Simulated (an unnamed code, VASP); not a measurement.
## Two plane-wave programs on Co

Contents of INCAR:

```
PREC = Accurate ; ENCUT = 520
EDIFF = 1E-6 ; ISMEAR = -1
SIGMA = 0.1 ; LREAL = F
LASPH = T ; NELM = 60
ALGO = Normal ; ISIF = 2
LWAVE = F ; LCHARG = F
NBANDS = 20
```

Contents of KPOINTS:

```
regular mesh
0
Gamma
  11 11 15
```

File POSCAR:

```
Co
1.0
    3.8165600701      0.0000000000      0.0000000000
   -1.9082800351      3.3052379758      0.0000000000
    0.0000000000      0.0000000000      2.3364785408
Co
3
Direct
    0.0000000000      0.0000000000      0.0000000000
    0.3333333333      0.6666666667      0.5000000000
    0.6666666667      0.3333333333      0.5000000000
```

Input for the unnamed code:

```yaml
crystal:
  lattice:
    - [3.8165600701, 0.0, 0.0]
    - [-1.9082800351, 3.3052379758, 0.0]
    - [0.0, 0.0, 2.3364785408]
  atoms:
    - { symbol: Co, position: [0.0, 0.0, 0.0] }
    - { symbol: Co, position: [0.3333333333, 0.6666666667, 0.5] }
    - { symbol: Co, position: [0.6666666667, 0.3333333333, 0.5] }
hamiltonian:
  xc: lda
  pseudopotentials:
    kind: paw
    paw:
      Co: "pseudopotentials/Co.paw"
basis:
  ecutwfc: 420
  fft_grid_basis: typed
kpoints:
  mp_grid: { grid: [11, 11, 15], shift: [0, 0, 0] }
magnetization:
  spin_polarized: false
scf:
  occupations: { method: fermi_dirac, width: 0.1 }
  lower_state_search: "off"
output:
  stress: true
```

Alike in both runs: task single point; functional LDA; k mesh 11 × 11 × 15; occupations fermi-dirac, width 0.1 eV; no spin polarisation.

```csv
,VASP,unnamed code
version,VASP 6.6.1,unnamed code
potentials or method,"VASP PAW LDA potentials, release 64 (Co), cutoff 520 eV","plane waves (420 eV) with PAW, scalar-relativistic"
valence electrons in the cell,27,51
```

VASP gave:

```
pressure (GPa)                                                : -0.7
traceless stress, the component that is largest in VASP (GPa) : 0.34
```

Task: Which values does the unnamed code return?

Result: Pressure (GPa): 0.0; traceless stress, the component that is largest in VASP (GPa): 0.33.

LDA's correlation is that of Perdew and Zunger in VASP and of Perdew and Wang (1992) in the unnamed code. VASP's potentials hold 27 valence electrons a cell and the unnamed code's 51, so a difference there can come from the potentials and not from the codes.

Time and hardware:

- unnamed code: 2.6 s of wall time on 2 threads of an Arm Neoverse V2.

Each run was timed once on a host shared with other jobs, which can slow it. A run may also have computed things that aren't shown. The unnamed code was a development build.
